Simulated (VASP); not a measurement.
Runs of VASP 6.6.1 on TiTe. The structure is that of space group P6_3/mmc (No. 194), or close to it. The cells are those of the table. 

```csv
cell,gap on the mesh (eV),pressure (GPa)
"a = 3.723, b = 3.723, c = 7.143 Å, angles 90.0, 90.0, 120.0°, 4 atoms",none,0.2
"a = 3.672, b = 3.672, c = 7.046 Å, angles 90.0, 90.0, 120.0°, 4 atoms",none,(a)
"a = 3.747, b = 3.747, c = 7.190 Å, angles 90.0, 90.0, 120.0°, 4 atoms",none,-1.6
"a = 3.772, b = 3.772, c = 7.237 Å, angles 90.0, 90.0, 120.0°, 4 atoms",none,-3.1
"a = 3.698, b = 3.698, c = 7.095 Å, angles 90.0, 90.0, 120.0°, 4 atoms",none,2.1
"a = 3.647, b = 3.647, c = 6.997 Å, angles 90.0, 90.0, 120.0°, 4 atoms",none,(b)
```

Alike in all rows: task single point; level r2SCAN; potentials or basis VASP PAW PBE potentials, release 64 (Ti_sv, Te); no spin polarisation; k mesh 10 × 10 × 5; cutoff (eV) 520; smearing fermi-dirac 0.1 eV.

Q: Fill in the values left out.

A: (a) 4.3; (b) 6.8.

Caveats: the PAW data sets were made with another functional, which shifts forces and pressure a little; spin-orbit coupling is left out, which moves the levels of the heavy elements; the cell stands under pressure (at least some runs); the cell stands under tension (at least some runs).

A k mesh can miss the band edges, and the runs leave out spin-orbit coupling on Te.

A gap of «none» marks levels without a gap at the run's occupations.

Timing: 6 timed runs behind this (r2SCAN single point; inputs of 4 atoms) needed 3.4 to 5.1 min of wall time each (median 3.8 min), on one MPI rank of AMD EPYC 9R45 (Zen 5). Launch command: `mpirun -np 1 vasp_std > vasp.out`. The hosts were shared with other jobs.
